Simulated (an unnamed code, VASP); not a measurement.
# Ta2N: VASP beside the unnamed code

```xyz
9
Lattice="5.1062 0.0000 0.0000 -2.5531 4.4221 0.0000 0.0000 0.0000 4.9863" Properties=species:S:1:pos:R:3 pbc="T T T"
Ta    1.7024    2.9487    3.7536
Ta   -0.8507    1.4734    3.7536
Ta    1.7014    0.0000    3.7536
Ta    0.8507    1.4734    1.2326
Ta   -1.7024    2.9487    1.2326
Ta    3.4048    0.0000    1.2326
N     2.5531    1.4740    2.4931
N     0.0000    2.9481    2.4931
N     0.0000    0.0000    0.0000
```

Change from the starting cell: strain -0.030 along x and y, +0.015 along z, atoms carried along.

Alike in both runs: task single point; functional PBEsol; k mesh 12 × 12 × 8; occupations gaussian, width 0.15 eV; no spin polarisation.

|  | VASP | unnamed code |
| --- | --- | --- |
| version | VASP 6.6.1 | unnamed code |
| potentials or method | VASP PAW PBE potentials, release 64 (Ta_pv, N) | scalar-relativistic, plane waves, PAW |
| plane-wave cutoff (eV) | 520 | 420 |
| valence electrons in the cell | 81 | 93 |

```tsv
	VASP	unnamed code	unnamed code less VASP
gap on the k mesh at the Fermi level (eV)	none	none	-
pressure (GPa)	16.1	15.4	-0.79
traceless stress, the component that is largest in VASP (GPa)	-8.57	-8.57	-0.003
rms of the force components (eV/Å)	0.089	0.081	-0.0077
```

VASP's potentials were made for PBE, not for PBEsol. Atom by atom the forces differ by 0.009 eV/Å (rms over components). A gap of «none» marks a metal or a gap that the smearing closes. VASP's potentials hold 81 valence electrons a cell and the unnamed code's 93, so a difference there can come from the potentials and not from the codes.

Neither program's run includes spin-orbit coupling.

Cost of the runs:

|  | VASP | unnamed code |
| --- | --- | --- |
| wall time | not given | 17 s |
| run on | 1 core | 2 threads |
| processor | Intel Xeon Platinum 8488C (Sapphire Rapids) | AMD EPYC 7R32 (Zen 2) |
| launch command | `mpirun -np 1 vasp_std > vasp.out` | `dft run input.yaml --threads 2 --pin off --max-ram 5120MiB --backend cpu --events-out ev --progress --plain --runs-dir out` |

Each run was timed once on a host shared with other jobs, which can slow it. A run may also have computed things that aren't shown. The unnamed code was a development build. These times show the scale of the cost.
